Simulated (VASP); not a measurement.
I:

```
CELL_PARAMETERS angstrom
4.46913 -2.30156 0.00000
4.46913 2.30156 0.00000
0.00000 0.00000 9.87599
ATOMIC_POSITIONS crystal
I 0.84274 0.15726 0.12201
I 0.65726 0.34274 0.62201
I 0.15726 0.84274 0.87799
I 0.34274 0.65726 0.37799
```

Base run:

```yaml
Program: VASP 6.6.1
Functional: PBE
Potentials_or_basis: VASP PAW PBE potentials, release 64 (I)
Cutoff: 520 eV
k_mesh: 8 × 8 × 4
Occupations: methfessel-paxton, width 0.03 eV
Spin: no spin polarisation
```

Its results: band gap on the k mesh 1.00 eV (least direct gap 1.05 eV); pressure 0.0 GPa; largest force 0.015 eV/Å.

The run is repeated on the same cell with these changes: occupations from methfessel-paxton, width 0.03 eV to fermi-dirac, width 0.6 eV. What comes out?

Band gap on the k mesh 1.09 eV (least direct gap 1.17 eV); pressure 2.0 GPa; largest force 0.731 eV/Å.

Caveats: spin-orbit coupling is left out, which moves the levels of the heavy elements; so wide a smearing shifts energies and pressures (at least some runs).

A k mesh can miss the band edges.

Time and hardware: of two timed runs behind this (PBE single point; inputs of 4 atoms), the shorter needed 1.8 min of wall time and the longer 2.5 min, on one MPI rank of Intel Xeon 6975P-C (Granite Rapids). Launch command: `mpirun -np 1 vasp_std > vasp.out`. The hosts were shared with other jobs, which can slow a run.
